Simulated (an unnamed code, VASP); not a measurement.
Two plane-wave programs on CdSiAg2Te4

```
CELL_PARAMETERS angstrom
-3.21910 3.21910 6.25478
3.21910 -3.21910 6.25478
3.21910 3.21910 -6.25478
ATOMIC_POSITIONS crystal
Ag 0.00000 0.00000 0.00000
Ag 0.75000 0.25000 0.50000
Cd 0.25000 0.75000 0.50000
Si 0.50000 0.50000 0.00000
Te 0.14696 0.61023 0.99092
Te 0.38977 0.38070 0.53673
Te 0.61930 0.15603 0.00908
Te 0.84397 0.85304 0.46327
```

Alike in both runs: task single point; functional PBE; k mesh 6 × 6 × 6; no spin polarisation.

```csv
,VASP,unnamed code
version,VASP 6.6.1,unnamed code
potentials or method,"VASP PAW PBE potentials, release 64 (Ag, Cd, Si, Te)","plane waves, PAW"
plane-wave cutoff (eV),520,420
occupations,"gaussian, width 0.01 eV",fixed
valence electrons in the cell,62,126
```

```csv
,VASP,unnamed code,unnamed code less VASP
gap on the k mesh at the Fermi level (eV),0.49,0.49,-0.001
pressure (GPa),0.0,0.0,-0.02
rms of the force components (eV/Å),0.008,0.001,-0.0072
```

Atom by atom the forces differ by 0.008 eV/Å (rms over components). VASP's potentials hold 62 valence electrons a cell and the unnamed code's 126, so a difference there can come from the potentials and not from the codes.

Spin-orbit coupling is off throughout.

Cost of the runs:

- unnamed code: 40 s of wall time on 2 threads of an Arm Neoverse V1, started by `dft run input.yaml --threads 2 --pin off --max-ram 3686MiB --backend cpu --events-out ev --progress --plain --runs-dir out`.

Each time is that of a single run on a host shared with other jobs, which can slow it. A run may also have computed things that aren't shown. The unnamed code was a development build. These times show the scale of the cost.
